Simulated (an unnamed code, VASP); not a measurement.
**MgS: VASP beside the unnamed code**

POSCAR

```
MgS
1.0
    0.0000000000      2.8308747667      2.8308747667
    2.8308747667      0.0000000000      2.8308747667
    2.8308747667      2.8308747667      0.0000000000
Mg S
1 1
Direct
    0.0000000000      0.0000000000      0.0000000000
    0.7500000000      0.7500000000      0.7500000000
```

File INCAR.step1:

```
ALGO = Normal ; EDIFF = 1E-5
ENCUT = 520 ; GGA = PE
ISIF = 2 ; ISMEAR = 0
LASPH = True ; LCHARG = False
LREAL = False ; LWAVE = True
NBANDS = 11 ; NELM = 80
PREC = Accurate ; SIGMA = 0.01
```

The input INCAR.step2:

```
ALGO = Normal ; EDIFF = 1E-7
ENCUT = 520 ; GGA = PE
HFSCREEN = 0.2079 ; ISIF = 2
ISMEAR = 0 ; ISTART = 1
LASPH = True ; LCHARG = False
LHFCALC = True ; LREAL = False
LWAVE = False ; NBANDS = 11
NELM = 80 ; PREC = Accurate
PRECFOCK = Normal ; SIGMA = 0.01
```

The input KPOINTS:

```
k-points
0
Gamma
  6 6 6
```

Input for the unnamed code:

```yaml
crystal:
  lattice:
    - [0.0, 2.8308747667, 2.8308747667]
    - [2.8308747667, 0.0, 2.8308747667]
    - [2.8308747667, 2.8308747667, 0.0]
  atoms:
    - { symbol: Mg, position: [0.0, 0.0, 0.0] }
    - { symbol: S, position: [0.75, 0.75, 0.75] }
kpoints:
  mp_grid: { grid: [6, 6, 6] }
  band_path:
    path:
      - [0.0, 0.0, 0.0]
      - [-0.5, -0.5, 0.0]
      - [-0.375, -0.375, 0.25]
      - [-0.375, 0.0, 0.375]
      - [0.0, 0.0, 0.5]
      - [-0.5, -0.25, 0.25]
    npoints: 1
hamiltonian:
  xc: hse06
scf:
  occupations: { method: fixed }
  n_extra_bands: 4
output:
  forces: true
  stress: true
  eigenvalues: true
```

Alike in both runs: task single point; functional HSE06; k mesh 6 × 6 × 6; no spin polarisation.

```csv
,VASP,unnamed code
version,VASP 6.6.1,unnamed code
potentials or method,"VASP PAW PBE potentials, release 64 (Mg, S)","plane waves, PAW"
plane-wave cutoff (eV),520,420
occupations,"gaussian, width 0.01 eV",fixed
valence electrons in the cell,8,16
```

```tsv
	VASP	unnamed code	unnamed code less VASP
gap on the k mesh at the Fermi level (eV)	4.51	4.53	+0.016
pressure (GPa)	-0.1	0.0	+0.17
```

VASP's potentials hold 8 valence electrons a cell and the unnamed code's 16, so a difference there can come from the potentials and not from the codes. The unnamed code's warnings: stress exchange threshold loose, stress scf threshold loose.

Cost of the runs:

|  | VASP | unnamed code |
| --- | --- | --- |
| wall time | not given | 24 s |
| run on | 1 core | 2 threads |
| processor | Intel Xeon Platinum 8259CL (Skylake/Cascade Lake) | Arm Neoverse V2 |
| launch command | `mpirun -np 1 vasp_std > vasp.out` | `dft run input.yaml --threads 2 --pin off --max-ram 2211MiB --backend cpu --events-out ev --progress --plain --runs-dir out` |

Each run was timed once on a host shared with other jobs, which can slow it. A time includes anything else that the run computed. The unnamed code was a development build. These times show the scale of the cost.
